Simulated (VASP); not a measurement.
Input of a VASP 6.6.1 run:

Contents of INCAR:

```
SYSTEM = TiCo
ALGO = Normal ; EDIFF = 1E-7
ENCUT = 520 ; GGA = PE
ISIF = 2 ; ISMEAR = -1
ISPIN = 2 ; LASPH = .True.
LCHARG = .False. ; LMAXMIX = 4
LORBIT = 11 ; LREAL = .False.
LWAVE = .False. ; MAGMOM = -1 2
NBANDS = 22 ; NELM = 150
PREC = Accurate ; SIGMA = 0.03
```

Contents of KPOINTS:

```
k-points
0
Gamma
  13 13 13
  0 0 0
```

The input POSCAR:

```
TiCo
1.0
    2.9861109900      0.0000000000      0.0000000000
    0.0000000000      2.9861109900      0.0000000000
    0.0000000000      0.0000000000      2.9861109900
Ti Co
1 1
Direct
    0.0000000000      0.0000000000      0.0000000000
    0.5000000000      0.5000000000      0.5000000000
```

Potentials or basis: VASP PAW PBE potentials, release 64 (Ti_sv, Co).

Command:

```sh
$ cat potpaw_PBE.64/Ti_sv/POTCAR potpaw_PBE.64/Co/POTCAR > POTCAR
$ mpirun -np 1 vasp_std > vasp.out
```

**Question.** Estimate the site moments.

**Answer.** Ti -0.03; Co +0.96 μB.

**Question.** What does it give for the pressure?

**Answer.** -0.6 GPa.

**Question.** Predict the net moment.

**Answer.** 0.88 μB per cell.

The PBE single point behind this (2 atoms in its input) needed 78 s of wall time on one MPI rank of Intel Xeon 8481C. The host was shared with other jobs.
